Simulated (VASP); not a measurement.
Here is a VASP 6.6.1 calculation.

Contents of INCAR:

```
SYSTEM = CaO
PREC = Accurate ; ENCUT = 600
EDIFF = 1E-7 ; ISMEAR = 0
SIGMA = 0.02 ; LREAL = .FALSE.
LASPH = .TRUE. ; NELM = 120
ALGO = Normal ; ISIF = 3
LWAVE = .FALSE. ; LCHARG = .FALSE.
GGA = CA ; IBRION = 2
NSW = 70 ; EDIFFG = -0.004
PSTRESS = 300.0 ; GGA_COMPAT = .FALSE.
NELMIN = 4
```

Contents of KPOINTS:

```
Automatic mesh
0
G
  14 14 14
  0 0 0
```

Contents of POSCAR:

```
CaO
1.0
    0.0000000000      2.1781147849      2.1781147849
    2.1781147849      0.0000000000      2.1781147849
    2.1781147849      2.1781147849      0.0000000000
Ca O
1 1
Direct
    0.0000000000      0.0000000000      0.0000000000
    0.5000000000      0.5000000000      0.5000000000
```

Potentials or basis: VASP PAW LDA potentials, release 64 (Ca_sv, O).

Command:

```sh
$ cat potpaw_LDA.64/Ca_sv/POTCAR potpaw_LDA.64/O/POTCAR > POTCAR
$ mpirun -np 1 vasp_std > vasp.out
```

Task: What does it give for the space group after relaxing (to 0.1 Å)?

Result: Fm-3m (No. 225).

Task: Predict the band gap on the k mesh.

Result: 3.22 eV (least direct gap 3.49 eV).

Task: Predict the relaxed cell.

Result: a = 3.161 Å, b = 3.161 Å, c = 3.161 Å, α = 60.00°, β = 60.00°, γ = 60.00°.

Final structure:
```
CELL_PARAMETERS angstrom
0.00000 2.23505 2.23505
2.23505 0.00000 2.23505
2.23505 2.23505 0.00000
ATOMIC_POSITIONS crystal
Ca 0.00000 0.00000 0.00000
O 0.50000 0.50000 0.50000
```

Caveat: the cell is relaxed towards a set pressure, so the run minimises the enthalpy, not the energy. A k mesh can miss the band edges.

Cost: the LDA cell relaxation behind this (2 atoms in its input) took 2.1 min of wall time on one MPI rank of Intel Xeon 8481C. The host was shared with other jobs.
